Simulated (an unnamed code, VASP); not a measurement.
B4Ru in VASP and in the unnamed code

Contents of INCAR:

```
PREC     = Accurate       # precision mode
ENCUT    = 520            # plane-wave cutoff, eV
EDIFF    = 1E-6           # SCF threshold, eV
ISMEAR   = 0              # smearing method
SIGMA    = 0.1            # smearing width, eV
LREAL    = False          # projectors in reciprocal space
LASPH    = True           # aspherical terms in the spheres
NELM     = 60             # most SCF steps
ALGO     = Normal         # electronic algorithm
ISIF     = 2              # what is computed and relaxed
LWAVE    = False          # write WAVECAR
LCHARG   = True           # write CHGCAR
GGA      = PE             # functional
LELF     = True           # ELF
LVHAR    = True         
NBANDS   = 37             # bands
```

The input KPOINTS:

```
regular mesh
0
Gamma
  6 6 2
```

POSCAR

```
B4Ru
1.0
    3.0276339764      0.0000000000      0.0000000000
    1.4912193189      3.6140009018      0.0000000000
    0.0845736142      0.0333785971      7.8762319139
B Ru
8 2
Direct
    0.9186421930      0.4431512313      0.8495893825
    0.8599091861      0.2674327239      0.3125690365
    0.2589268112      0.3855966057      0.6486256132
    0.3141543820      0.3539121063      0.1754423865
    0.6604525885      0.5818453893      0.6360942941
    0.6784762473      0.6003024473      0.1466371553
    0.3266841362      0.6580309663      0.8233533934
    0.0170899067      0.7279622471      0.3156326343
    0.0005628833      0.9909172862      0.0448785034
    0.9651016657      0.9908489965      0.5471776007
```

Input for the unnamed code:

```yaml
crystal:
  lattice:
    - [3.0276339764, 0.0, 0.0]
    - [1.4912193189, 3.6140009018, 0.0]
    - [0.0845736142, 0.0333785971, 7.8762319139]
  atoms:
    - { symbol: B, position: [0.918642193, 0.4431512313, 0.8495893825] }
    - { symbol: B, position: [0.8599091861, 0.2674327239, 0.3125690365] }
    - { symbol: B, position: [0.2589268112, 0.3855966057, 0.6486256132] }
    - { symbol: B, position: [0.314154382, 0.3539121063, 0.1754423865] }
    - { symbol: B, position: [0.6604525885, 0.5818453893, 0.6360942941] }
    - { symbol: B, position: [0.6784762473, 0.6003024473, 0.1466371553] }
    - { symbol: B, position: [0.3266841362, 0.6580309663, 0.8233533934] }
    - { symbol: B, position: [0.0170899067, 0.7279622471, 0.3156326343] }
    - { symbol: Ru, position: [0.0005628833, 0.9909172862, 0.0448785034] }
    - { symbol: Ru, position: [0.9651016657, 0.9908489965, 0.5471776007] }
basis:
  ecutwfc: 420
kpoints:
  mp_grid: { grid: [6, 6, 2] }
hamiltonian:
  xc: pbe
scf:
  occupations: { method: gaussian, width: 0.1 }
  lower_state_search: "off"
output:
  forces: true
  stress: true
  eigenvalues: true
```

Change from the starting cell: the structure that the rattled cell fell into.

Alike in both runs: task single point; functional PBE; k mesh 6 × 6 × 2; occupations gaussian, width 0.1 eV; no spin polarisation.

```csv
,VASP,unnamed code
version,VASP 6.6.1,unnamed code
potentials or method,"VASP PAW PBE potentials, release 64 (B, Ru_pv)","scalar-relativistic, plane waves, PAW"
plane-wave cutoff (eV),520,420
valence electrons in the cell,52,56
```

|  | VASP | unnamed code | unnamed code less VASP |
| --- | --- | --- | --- |
| gap on the k mesh at the Fermi level (eV) | none | none | - |
| pressure (GPa) | -0.8 | -0.8 | -0.02 |
| traceless stress, the component that is largest in VASP (GPa) | -3.93 | -3.93 | 0.000 |
| rms of the force components (eV/Å) | 0.349 | 0.347 | -0.0016 |

Atom by atom the forces differ by 0.005 eV/Å (rms over components). A gap of «none» marks a metal or a gap that the smearing closes. VASP's potentials hold 52 valence electrons a cell and the unnamed code's 56, so a difference there can come from the potentials and not from the codes.

The k mesh is coarse, so the values compare programs but aren't converged.

Time and hardware:

- unnamed code: 19 s of wall time on 1 thread of an Intel Xeon at 2.5 GHz (Skylake/Cascade Lake), started by `dft run input.yaml --threads 1 --pin off --max-ram 2560MiB --backend cpu --events-out ev --progress --plain --runs-dir out`.

Each run was timed once on a host shared with other jobs, which can slow it. A run may also have computed things that aren't shown. The unnamed code was a development build.
